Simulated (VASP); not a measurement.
# InO in VASP: single point with LDA

Aim: the single point of InO with LDA.

Program: VASP 6.6.1. These are calculated values, not measurements. Logs are shortened: lines on timing, memory, paths and dates and some standing lists are left out, and cuts for length are marked.

## 1. The cell of the first run

The cell holds a slab with vacuum, 4 atoms: a = 3.361 Å, b = 3.361 Å, c = 15.710 Å, α = 90.00°, β = 90.00°, γ = 120.00°.

## 2. Single point, LDA

File INCAR:

```
SYSTEM = InO
  PREC = Accurate
  ENCUT = 600
  EDIFF = 1E-6
  ISMEAR = 0
  SIGMA = 0.01
  LREAL = .FALSE.
  LASPH = .TRUE.
  NELM = 120
  ALGO = Normal
  ISIF = 2
  LWAVE = .FALSE.
  LCHARG = .FALSE.
  GGA = CA
  NBANDS = 27
  GGA_COMPAT = .FALSE.
```

File KPOINTS:

```
Automatic mesh
0
G
  4 4 1
  0 0 0
```

File POSCAR:

```
InO
1.0
    3.3612251977      0.0000000000      0.0000000000
   -1.6806125988      2.9109064090      0.0000000000
    0.0000000000      0.0000000000     15.7101723703
In O
2 2
Direct
    0.6666666667      0.3333333333      0.5882605576
    0.6666666667      0.3333333333      0.4117394424
    0.0000000000      0.0000000000      0.6382535492
    0.0000000000      0.0000000000      0.3617464508
```

Potentials or basis: VASP PAW LDA potentials, release 64 (In_d, O).

On the command line:

```bash
$ cat potpaw_LDA.64/In_d/POTCAR potpaw_LDA.64/O/POTCAR > POTCAR
$ mpirun -np 1 vasp_std > vasp.out
```

OUTCAR:

```text
SYSTEM = InO
   PREC = Accurate
   ENCUT = 600
   EDIFF = 1E-6
   ISMEAR = 0
   LREAL = .FALSE.
   LASPH = .TRUE.
   NELM = 120
   ISIF = 2
   GGA = CA

 ion  position               nearest neighbor table
   1  0.667  0.333  0.588-   3 2.09   3 2.09   3 2.09   2 2.77
   2  0.667  0.333  0.412-   4 2.09   4 2.09   4 2.09   1 2.77
   3  0.000  0.000  0.638-   1 2.09   1 2.09   1 2.09
   4  0.000  0.000  0.362-   2 2.09   2 2.09   2 2.09

  LATTYP: Found a hexagonal cell.
 ALAT       =     3.3612251977
 C/A-ratio  =     4.6739422223

  Lattice vectors:

 A1 = (   3.3612251977,   0.0000000000,   0.0000000000)
 A2 = (  -1.6806125988,   2.9109064090,   0.0000000000)
 A3 = (   0.0000000000,   0.0000000000,  15.7101723703)

Analysis of symmetry for initial positions (statically):
=====================================================================
 Subroutine PRICEL returns:
 Original cell was already a primitive cell.

 Routine SETGRP: Setting up the symmetry group for a
 hexagonal supercell.

 Subroutine GETGRP returns: Found 12 space group operations
 (whereof 12 operations were pure point group operations)
 out of a pool of 24 trial point group operations.

The static configuration has the point symmetry D_3h.

Analysis of symmetry for dynamics (positions and initial velocities):
=====================================================================
 Subroutine PRICEL returns:
 Original cell was already a primitive cell.

 Routine SETGRP: Setting up the symmetry group for a
 hexagonal supercell.

 Subroutine GETGRP returns: Found 12 space group operations
 (whereof 12 operations were pure point group operations)
 out of a pool of 24 trial point group operations.

The dynamic configuration has the point symmetry D_3h.

 Subroutine INISYM returns: Found 12 space group operations
 (whereof 12 operations are pure point group operations),
 and found     1 'primitive' translations

----------------------------------------------------------------------------------------

                                     Primitive cell

  volume of cell :     153.7117

  direct lattice vectors                    reciprocal lattice vectors
     3.361225198  0.000000000  0.000000000     0.297510563  0.171767803  0.000000000
    -1.680612599  2.910906409  0.000000000     0.000000000  0.343535607  0.000000000
     0.000000000  0.000000000 15.710172370     0.000000000  0.000000000  0.063653025

  length of vectors
     3.361225198  3.361225198 15.710172370     0.343535607  0.343535607  0.063653025

  position of ions in fractional coordinates (direct lattice)
     0.666666667  0.333333333  0.588260558
     0.666666667  0.333333333  0.411739442
     0.000000000  0.000000000  0.638253549
     0.000000000  0.000000000  0.361746451

  ion indices of the primitive-cell ions
   primitive index   ion index
                 1           1
                 2           2
                 3           3
                 4           4

----------------------------------------------------------------------------------------

 KPOINTS: Automatic mesh

Automatic generation of k-mesh.
 Grid dimensions read from file:
 generate k-points for:    4    4    1

 Generating k-lattice:

  Cartesian coordinates                     Fractional coordinates (reciprocal lattice)
     0.074377641  0.042941951  0.000000000     0.250000000 -0.000000000  0.000000000
     0.000000000  0.085883902  0.000000000     0.000000000  0.250000000  0.000000000
     0.000000000  0.000000000  0.063653025     0.000000000  0.000000000  1.000000000

  Length of vectors
     0.085883902  0.085883902  0.063653025

  Shift w.r.t. Gamma in fractional coordinates (k-lattice)
     0.000000000  0.000000000  0.000000000

 Subroutine IBZKPT returns following result:
 ===========================================

 Found      4 irreducible k-points:

 Following reciprocal coordinates:
            Coordinates               Weight
  0.000000  0.000000  0.000000      1.000000
  0.250000 -0.000000  0.000000      6.000000
  0.500000 -0.000000  0.000000      3.000000
  0.250000  0.250000  0.000000      6.000000
   k-points           NKPTS =      4   k-points in BZ     NKDIM =      4   number of bands    NBANDS=     27
   number of dos      NEDOS =    301   number of ions     NIONS =      4
   total plane-waves  NPLWV =  98784
   dimension x,y,z NGX =    28 NGY =   28 NGZ =  126
   dimension x,y,z NGXF=    56 NGYF=   56 NGZF=  252
   ions per type =               2   2
   NGX,Y,Z   is equivalent  to a cutoff of  13.85, 13.85, 13.33 a.u.
   NGXF,Y,Z  is equivalent  to a cutoff of  27.70, 27.70, 26.67 a.u.
 SYSTEM =  InO
   PREC   = accura    normal or accurate (medium, high low for compatibility)
   ISTART =      0    job   : 0-new  1-cont  2-samecut
   ICHARG =      2    charge: 1-file 2-atom 10-const
   ISPIN  =      1    spin polarized calculation?
   LNONCOLLINEAR =      F non collinear calculations
   LSORBIT =      F    spin-orbit coupling
   LASPH  =      T    aspherical Exc in radial PAW
   ENCUT  =  600.0 eV  44.10 Ry    6.64 a.u.   6.71  6.71 31.38*2*pi/ulx,y,z
   NELM   =    120;   NELMIN=  2; NELMDL= -5     # of ELM steps
   EDIFF  = 0.1E-05   stopping-criterion for ELM
   LREAL  =      F    real-space projection
   EDIFFG = 0.1E-04   stopping-criterion for IOM
   NSW    =      0    number of steps for IOM
   IBRION =     -1    ionic relax: 0-MD 1-quasi-New 2-CG
   NFREE  =      0    steps in history (QN), initial steepest desc. (CG)
   ISIF   =      2    stress and relaxation
   ISYM   =      2    0-nonsym 1-usesym 2-fastsym
   POTIM  = 0.5000    time-step for ionic-motion
   TEBEG  =    0.0;   TEEND  =   0.0 temperature during run
   PSTRESS=    0.0 pullay stress
   NELECT =      38.0000    total number of electrons
   NUPDOWN=      -1.0000    fix difference up-down
   EMIN   =  10.00;   EMAX   =-10.00  energy-range for DOS
   EFERMI =   0.00;   METHOD = LEGACY
   ISMEAR =     0;   SIGMA  =   0.01  broadening in eV -4-tet -1-fermi 0-gaus
   EFERMI_NEDOS =   21; number of points for ismear=-14 and -15
   IALGO  =     38    algorithm
   IMIX   =      4    mixing-type and parameters
     AMIX     =   0.40;   BMIX     =  1.00
     AMIX_MAG =   1.60;   BMIX_MAG =  1.00
  volume/ion in A,a.u.               =      38.43       259.32
  Fermi-wavevector in a.u.,A,eV,Ry     =   1.027465  1.941628 14.363461  1.055685
  Thomas-Fermi vector in A             =   2.161411
   LORBIT       =      0    0 simple, 1 ext, 2 COOP (PROOUT), +10 PAW based schemes
   GGA     = CA    functional components
   LHFCALC =     F    Hartree Fock is set to
   AEXX    =    0.0000 exact exchange contribution
   IVDW    =     0    specifies the selected vdW correction
   LEPSILON=     F    determine dielectric tensor
   LRPA    =     F    only Hartree local field effects (RPA)
 non-spin polarized calculation
 Gauss-broadening in eV      SIGMA  =   0.01
  energy-cutoff  :      600.00
  volume of cell :      153.71
 maximum number of plane-waves:      5142
 NGX is ok and might be reduce to    28

 number of electron      38.0000001 magnetization

 Free energy of the ion-electron system (eV)
  ---------------------------------------------------
  ext. energy  EPLUGINS =         0.00000000
  ---------------------------------------------------
  free energy    TOTEN  =       -22.19066964 eV

  energy without entropy =      -22.19066964  energy(sigma->0) =      -22.19066964

 E-fermi :  -1.7186     XC(G=0):  -5.1966

 val. band max:       -1.7922896892   @ k =   0.2500   0.2500   0.0000
 cond. band min:      -1.2127150514   @ k =   0.0000   0.0000   0.0000
 fundamental gap:      0.5795746378
 Fermi energy:        -1.7185936607

 k-point     1 :       0.0000    0.0000    0.0000
  band No.  band energies     occupation
      1     -19.4719      2.00000
      2     -19.4432      2.00000
      3     -15.2236      2.00000
      4     -15.2236      2.00000
      5     -15.1677      2.00000
      6     -15.1677      2.00000
      7     -15.1274      2.00000
      8     -14.8733      2.00000
      9     -14.8733      2.00000
     10     -14.6621      2.00000
     11     -14.6621      2.00000
     12     -14.5232      2.00000
     13      -7.7646      2.00000
     14      -4.6576      2.00000
     15      -3.4284      2.00000
     16      -3.4284      2.00000
     17      -3.3887      2.00000
     18      -3.3887      2.00000
     19      -2.4873      2.00000
     20      -1.2127      0.00000
     21       1.7581      0.00000
     22       4.8017      0.00000
     23       4.8374      0.00000
     24       6.7154      0.00000
     25       6.7787      0.00000
     26       8.1026      0.00000
     27       8.1026      0.00000

 k-point     2 :       0.2500   -0.0000    0.0000
  band No.  band energies     occupation
      1     -19.3817      2.00000
      2     -19.3636      2.00000
      3     -15.2414      2.00000
      4     -15.0877      2.00000
      5     -14.9938      2.00000
      6     -14.9903      2.00000
      7     -14.9810      2.00000
      8     -14.8401      2.00000
      9     -14.7139      2.00000
     10     -14.7023      2.00000
     11     -14.6692      2.00000
     12     -14.2806      2.00000
     13      -7.2458      2.00000
     14      -5.7289      2.00000
     15      -4.8634      2.00000
     16      -4.0292      2.00000
     17      -3.9407      2.00000
     18      -3.8582      2.00000
     19      -2.0260      2.00000
     20       0.7657      0.00000
     21       2.8072      0.00000
     22       4.3459      0.00000
     23       5.3764      0.00000
     24       5.9412      0.00000
     25       6.6763      0.00000
     26       7.3579      0.00000
     27       7.6977      0.00000

 k-point     3 :       0.5000   -0.0000    0.0000
  band No.  band energies     occupation
      1     -19.3257      2.00000
      2     -19.3123      2.00000
      3     -15.2113      2.00000
      4     -15.0490      2.00000
      5     -15.0265      2.00000
      6     -14.9404      2.00000
      7     -14.8597      2.00000
      8     -14.6948      2.00000
      9     -14.6239      2.00000
     10     -14.4903      2.00000
     11     -14.1872      2.00000
     12     -13.9902      2.00000
     13      -7.7476      2.00000
     14      -7.1816      2.00000
     15      -4.4898      2.00000
     16      -4.4547      2.00000
     17      -4.3251      2.00000
     18      -3.7999      2.00000
     19      -1.9444      2.00000
     20       0.6634      0.00000
     21       2.8794      0.00000
     22       3.8724      0.00000
     23       5.5197      0.00000
     24       6.9050      0.00000
     25       7.1165      0.00000
     26       7.3649      0.00000
     27       8.5436      0.00000

 k-point     4 :       0.2500    0.2500    0.0000
  band No.  band energies     occupation
      1     -19.3210      2.00000
      2     -19.3089      2.00000
      3     -15.1711      2.00000
      4     -15.1221      2.00000
      5     -14.9986      2.00000
      6     -14.9177      2.00000
      7     -14.8436      2.00000
      8     -14.8133      2.00000
      9     -14.7281      2.00000
     10     -14.5189      2.00000
     11     -14.0736      2.00000
     12     -13.9070      2.00000
     13      -7.3680      2.00000
     14      -6.7424      2.00000
     15      -5.4085      2.00000
     16      -5.1097      2.00000
     17      -4.2999      2.00000
     18      -3.7205      2.00000
     19      -1.7923      2.00000
     20       1.9926      0.00000
     21       2.9231      0.00000
     22       3.7110      0.00000
     23       5.2525      0.00000
     24       5.5025      0.00000
     25       6.6131      0.00000
     26       7.9321      0.00000
     27       8.7416      0.00000

------------------------ aborting loop because EDIFF is reached ----------------------------------------

  FORCE on cell =-STRESS in cart. coord.  units (eV):
  Direction    XX          YY          ZZ          XY          YZ          ZX
  --------------------------------------------------------------------------------------
  -------------------------------------------------------------------------------------
  Total        0.1787391      0.1787391      0.0344152      0.0000000      0.0000000     -0.0000000
  in kB        1.8630453      1.8630453      0.3587183      0.0000000      0.0000000     -0.0000000
  external PRESSURE =       1.3616030 kB  Pullay stress =       0.0000000 kB

 VOLUME and BASIS-vectors are now :
 -----------------------------------------------------------------------------
  energy-cutoff  :      600.00
  volume of cell :      153.71
      direct lattice vectors                 reciprocal lattice vectors
     3.361225198  0.000000000  0.000000000     0.297510563  0.171767803  0.000000000
    -1.680612599  2.910906409  0.000000000     0.000000000  0.343535607  0.000000000
     0.000000000  0.000000000 15.710172370     0.000000000  0.000000000  0.063653025

 POSITION                                       TOTAL-FORCE (eV/Angst)
 -----------------------------------------------------------------------------------
      1.68061      0.97030      9.24167         0.000000     -0.000000     -0.016309
      1.68061      0.97030      6.46850         0.000000     -0.000000      0.016309
      0.00000      0.00000     10.02707        -0.000000      0.000000      0.036942
      0.00000      0.00000      5.68310        -0.000000      0.000000     -0.036942
 -----------------------------------------------------------------------------------
    total drift:                               -0.000000      0.000000      0.000000

  FREE ENERGIE OF THE ION-ELECTRON SYSTEM (eV)
  ---------------------------------------------------
  free  energy   TOTEN  =       -22.1906696445 eV

  energy  without entropy=      -22.1906696445  energy(sigma->0) =      -22.19066964
```

Run time: 51 s. Hardware: 1 thread of Intel Xeon (Emerald Rapids), shared host; peak memory 0.24 GiB.

What came out:

* Free energy: -22.1907 eV
* Largest force: 0.037 eV/Å
* Band gap on the k mesh: 0.58 eV (least direct gap 1.27 eV)

Forces on the atoms (eV/Å):
```
In   0.000  0.000 -0.016
In   0.000  0.000  0.016
O    0.000  0.000  0.037
O    0.000  0.000 -0.037
```

Caveat: the k points lie up to 0.54 Å⁻¹ apart; there is no dipole correction, which matters where the two faces differ; spin-orbit coupling is left out, which moves the levels of the heavy elements.
